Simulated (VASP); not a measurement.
Runs of VASP 6.6.1 on Rh. The structure is that of space group P6_3/mmc (No. 194), or close to it. The cells are those of the table. This isn't the form of Rh at room conditions, which is fcc.

| spin | fixed moment (μB) | cell | pressure (GPa) | moment (μB) |
| --- | --- | --- | --- | --- |
| collinear | 0.25 | a = 2.499, b = 2.499, c = 4.024 Å, angles 90.0, 90.0, 120.0°, 2 atoms | 104.7 | 0.25 |
| collinear, ferromagnetic start | 0.5 | a = 2.616, b = 2.616, c = 4.212 Å, angles 90.0, 90.0, 120.0°, 2 atoms | 24.4 | 0.50 |
| collinear, ferromagnetic start | 1.5 | a = 2.559, b = 2.559, c = 4.120 Å, angles 90.0, 90.0, 120.0°, 2 atoms | 62.2 | 1.50 |
| collinear, ferromagnetic start | 0.5 | a = 2.499, b = 2.499, c = 4.024 Å, angles 90.0, 90.0, 120.0°, 2 atoms | (a) | 0.50 |

Alike in all rows: task single point; level LDA; potentials or basis VASP PAW LDA potentials, release 64 (Rh_pv); k mesh 21 × 21 × 12; cutoff (eV) 520; smearing gaussian 0.15 eV.

Question: Fill in the values left out.

Answer: (a) 105.3.

Caveats: the cell stands under pressure; the total moment is fixed, so each spin has its own Fermi level and the state may be an excited one.

Cost: 4 timed runs behind this (LDA single point; inputs of 2 atoms) needed 4.8 to 9.1 min of wall time each, on one MPI rank of various AMD EPYC and Intel Xeon processors. Launch command: `mpirun -np 1 vasp_std > vasp.out`. The hosts were shared with other jobs, which can slow a run.
